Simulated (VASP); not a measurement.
# Cu3N (Pm-3m) in VASP: further runs, part 2 of 2

VASP 6.6.1. The steps go on from the part before.

## Step 6: Single point, PBE

This run uses another cell than the first one, of 13.99 Å³/atom.

Contents of INCAR:

```
SYSTEM = Cu3N
  PREC = Accurate
  ENCUT = 600
  EDIFF = 1E-6
  ISMEAR = -1
  SIGMA = 0.05
  LREAL = .False.
  LASPH = .True.
  NELM = 120
  ALGO = Normal
  ISIF = 2
  LWAVE = .False.
  LCHARG = .False.
  GGA = PE
  NBANDS = 27
  GGA_COMPAT = .False.
```

Contents of KPOINTS:

```
Automatic mesh
0
Gamma
  5 5 5
  0 0 0
```

Contents of POSCAR:

```
Cu3N
1.0
    3.8246288066      0.0000000000      0.0000000000
    0.0000000000      3.8246288066      0.0000000000
    0.0000000000      0.0000000000      3.8246288066
Cu N
3 1
Direct
    0.0000000000      0.0000000000      0.5000000000
    0.0000000000      0.5000000000      0.0000000000
    0.5000000000      0.0000000000      0.0000000000
    0.0000000000      0.0000000000      0.0000000000
```

Potentials or basis: VASP PAW PBE potentials, release 64 (Cu, N).

Run with:

```
> cat potpaw_PBE.64/Cu/POTCAR potpaw_PBE.64/N/POTCAR > POTCAR
> mpirun -np 1 vasp_std > vasp.out
```

OUTCAR:

```text
SYSTEM = Cu3N
   PREC = Accurate
   ENCUT = 600
   EDIFF = 1E-6
   ISMEAR = -1
   LREAL = .False.
   LASPH = .True.
   NELM = 120
   ISIF = 2
   GGA = PE

 ion  position               nearest neighbor table
   1  0.000  0.000  0.500-   4 1.91   4 1.91   2 2.70   2 2.70   3 2.70   3 2.70   2 2.70   2 2.70
                             3 2.70   3 2.70
   2  0.000  0.500  0.000-   4 1.91   4 1.91   1 2.70   1 2.70   1 2.70   3 2.70   3 2.70   1 2.70
                             3 2.70   3 2.70
   3  0.500  0.000  0.000-   4 1.91   4 1.91   1 2.70   1 2.70   2 2.70   1 2.70   2 2.70   2 2.70
                             1 2.70   2 2.70
   4  0.000  0.000  0.000-   1 1.91   2 1.91   3 1.91   1 1.91   2 1.91   3 1.91

  LATTYP: Found a simple cubic cell.
 ALAT       =     3.8246288066

  Lattice vectors:

 A1 = (   3.8246288066,   0.0000000000,   0.0000000000)
 A2 = (   0.0000000000,   3.8246288066,   0.0000000000)
 A3 = (   0.0000000000,   0.0000000000,   3.8246288066)

Analysis of symmetry for initial positions (statically):
=====================================================================
 Subroutine PRICEL returns:
 Original cell was already a primitive cell.

 Routine SETGRP: Setting up the symmetry group for a
 simple cubic supercell.

 Subroutine GETGRP returns: Found 48 space group operations
 (whereof 48 operations were pure point group operations)
 out of a pool of 48 trial point group operations.

The static configuration has the point symmetry O_h .

Analysis of symmetry for dynamics (positions and initial velocities):
=====================================================================
 Subroutine PRICEL returns:
 Original cell was already a primitive cell.

 Routine SETGRP: Setting up the symmetry group for a
 simple cubic supercell.

 Subroutine GETGRP returns: Found 48 space group operations
 (whereof 48 operations were pure point group operations)
 out of a pool of 48 trial point group operations.

The dynamic configuration has the point symmetry O_h .
[... 106 lines left out ...]
   IMIX   =      4    mixing-type and parameters
     AMIX     =   0.40;   BMIX     =  1.00
     AMIX_MAG =   1.60;   BMIX_MAG =  1.00
  volume/ion in A,a.u.               =      13.99        94.39
  Fermi-wavevector in a.u.,A,eV,Ry     =   1.439064  2.719436 28.176371  2.070905
  Thomas-Fermi vector in A             =   2.557961
   LORBIT       =      0    0 simple, 1 ext, 2 COOP (PROOUT), +10 PAW based schemes
   GGA     = PE    functional components
   LHFCALC =     F    Hartree Fock is set to
   AEXX    =    0.0000 exact exchange contribution
   IVDW    =     0    specifies the selected vdW correction
   LEPSILON=     F    determine dielectric tensor
   LRPA    =     F    only Hartree local field effects (RPA)
 non-spin polarized calculation
  energy-cutoff  :      600.00
  volume of cell :       55.95
 maximum number of plane-waves:      1887
 NGX is ok and might be reduce to    32
   NGX = 15   NGY = 15   NGZ = 15

 number of electron      37.9999974 magnetization

 Free energy of the ion-electron system (eV)
  ---------------------------------------------------
  ext. energy  EPLUGINS =         0.00000000
  ---------------------------------------------------
  free energy    TOTEN  =       -18.40636427 eV

  energy without entropy =      -18.40636405  energy(sigma->0) =      -18.40636416

 E-fermi :   5.1892     XC(G=0): -10.7495

 val. band max:        4.4636344058   @ k =   0.4000   0.4000   0.4000
 cond. band min:       5.7864065988   @ k =   0.0000   0.0000   0.0000
 fundamental gap:      1.3227721930
 Fermi energy:         5.1891986874

 k-point     1 :       0.0000    0.0000    0.0000
  band No.  band energies     occupation
      1     -11.9287      2.00000
      2      -0.3567      2.00000
      3       0.1039      2.00000
      4       0.1039      2.00000
      5       0.1039      2.00000
      6       1.0100      2.00000
[... 289 lines left out ...]
     26      12.4961      0.00000
     27      16.7588      0.00000

------------------------ aborting loop because EDIFF is reached ----------------------------------------

  FORCE on cell =-STRESS in cart. coord.  units (eV):
  Direction    XX          YY          ZZ          XY          YZ          ZX
  --------------------------------------------------------------------------------------
  -------------------------------------------------------------------------------------
  Total        0.3032220      0.3032220      0.3032220     -0.0000000      0.0000000     -0.0000000
  in kB        8.6836717      8.6836717      8.6836717     -0.0000000      0.0000000     -0.0000000
  external PRESSURE =       8.6836717 kB  Pullay stress =       0.0000000 kB

 VOLUME and BASIS-vectors are now :
 -----------------------------------------------------------------------------
  energy-cutoff  :      600.00
  volume of cell :       55.95
      direct lattice vectors                 reciprocal lattice vectors
     3.824628807  0.000000000  0.000000000     0.261463282  0.000000000  0.000000000
     0.000000000  3.824628807  0.000000000     0.000000000  0.261463282  0.000000000
     0.000000000  0.000000000  3.824628807     0.000000000  0.000000000  0.261463282

 POSITION                                       TOTAL-FORCE (eV/Angst)
 -----------------------------------------------------------------------------------
      0.00000      0.00000      1.91231         0.000000      0.000000      0.000000
      0.00000      1.91231      0.00000         0.000000      0.000000      0.000000
      1.91231      0.00000      0.00000         0.000000      0.000000      0.000000
      0.00000      0.00000      0.00000         0.000000      0.000000      0.000000
 -----------------------------------------------------------------------------------
    total drift:                                0.000000      0.000000     -0.000000

  FREE ENERGIE OF THE ION-ELECTRON SYSTEM (eV)
  ---------------------------------------------------
  free  energy   TOTEN  =       -18.4063642669 eV

  energy  without entropy=      -18.4063640468  energy(sigma->0) =      -18.40636416
```

Run time: 31 s. Hardware: 1 thread of Intel Xeon 8259CL, shared host; peak memory 0.17 GiB.

What came out:

```
Free energy            : -18.4064 eV
Pressure               : 0.9 GPa
Band gap on the k mesh : 1.32 eV (least direct gap 1.82 eV)
```

Levels at points of the mesh, in eV from the valence-band top:
```csv
k point,band 15,band 16,band 17,band 18,band 19,band 20,band 21,band 22,band 23,band 24
"(0.00, 0.00, 0.00)",-1.97,-1.45,-1.45,-1.45,-1.41,1.32,5.61,5.61,6.96,6.96
```

Caveat: an odd mesh through Γ misses points on the zone boundary, where band edges can lie. A hybrid or GW would open this gap; PBE tends to underestimate it.

## Step 7: Summary

```tsv
cell	gap on the mesh (eV)	pressure (GPa)
a = 3.612 Å, 4 atoms	1.34	30.9
a = 3.666 Å, 4 atoms	1.37	20.8
a = 3.776 Å, 4 atoms	1.45	5.7
a = 3.734 Å, 4 atoms	1.42	10.8
a = 3.825 Å, 4 atoms	1.32	0.9
```

Alike in all rows: task single point; level PBE; potentials or basis VASP PAW PBE potentials, release 64 (Cu, N); no spin polarisation; k mesh 5 × 5 × 5; cutoff (eV) 600; smearing fermi-dirac 0.05 eV.

Caveats: an odd mesh through Γ misses points on the zone boundary, where band edges can lie; the cell stands under pressure (at least some runs).

Absolute energies hang on the potentials; compare differences alone.
